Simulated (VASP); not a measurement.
Wanted: the native input for a VASP 6.6.1 run.

| Item | Value |
| --- | --- |
| Task | single point |
| Functional | r2SCAN |
| Potentials or basis | VASP PAW PBE potentials, release 64 (Rh_sv_GW) |
| Cutoff | 680 eV |
| k mesh | 18 × 18 × 18 |
| Occupations | gaussian, width 0.1 eV |
| Spin | no spin polarisation |
| Dipole correction | no |
| Further INCAR settings | ALGO = Normal; EDIFF = 1e-06; NBANDS = 14 |

Rh:

```
Rh
1.0
     0.00000    1.89998    1.89998
     1.89998    0.00000    1.89998
     1.89998    1.89998    0.00000
Rh
1
Cartesian
  0.0000 0.0000 0.0000
```

The input as run:

POSCAR

```
Rh
1.0
    0.0000000000      1.8999841391      1.8999841391
    1.8999841391      0.0000000000      1.8999841391
    1.8999841391      1.8999841391      0.0000000000
Rh
1
Direct
    0.0000000000      0.0000000000      0.0000000000
```

INCAR.step1

```
SYSTEM = Rh
  ALGO = Normal
  EDIFF = 1E-5
  ENCUT = 680
  GGA = PE
  GGA_COMPAT = .FALSE.
  ISMEAR = 0
  LASPH = .TRUE.
  LCHARG = .FALSE.
  LREAL = .FALSE.
  LWAVE = .TRUE.
  NBANDS = 14
  NELM = 120
  PREC = Accurate
  SIGMA = 0.1
```

INCAR.step2

```
SYSTEM = Rh
  ALGO = Normal
  EDIFF = 1E-6
  ENCUT = 680
  GGA_COMPAT = .FALSE.
  ISIF = 2
  ISMEAR = 0
  ISTART = 1
  LASPH = .TRUE.
  LCHARG = .FALSE.
  LMIXTAU = .TRUE.
  LREAL = .FALSE.
  LWAVE = .FALSE.
  METAGGA = R2SCAN
  NBANDS = 14
  NELM = 120
  PREC = Accurate
  SIGMA = 0.1
```

KPOINTS

```
k-points
0
G
  18 18 18
  0 0 0
```

Potentials or basis: VASP PAW PBE potentials, release 64 (Rh_sv_GW).

Run with:

```bash
$ cat potpaw_PBE.64/Rh_sv_GW/POTCAR > POTCAR
$ cp INCAR.step1 INCAR
$ mpirun -np 1 vasp_std > vasp.out
$ cp INCAR.step2 INCAR
$ mpirun -np 1 vasp_std > vasp.out
```

Results of the run:

```json
{
 "Pressure": "0.0 GPa",
 "Band gap on the k mesh": "zero (an odd number of electrons rules out a gap without spin polarisation)"
}
```

Caveat: the PAW data sets were made with another functional, which shifts forces and pressure a little.

It took 110 s on 1 thread of Intel(R) Xeon(R) Platinum 8259CL CPU @ 2.50GHz (Skylake/Cascade Lake), with other jobs on the host, peak memory 0.21 GiB.
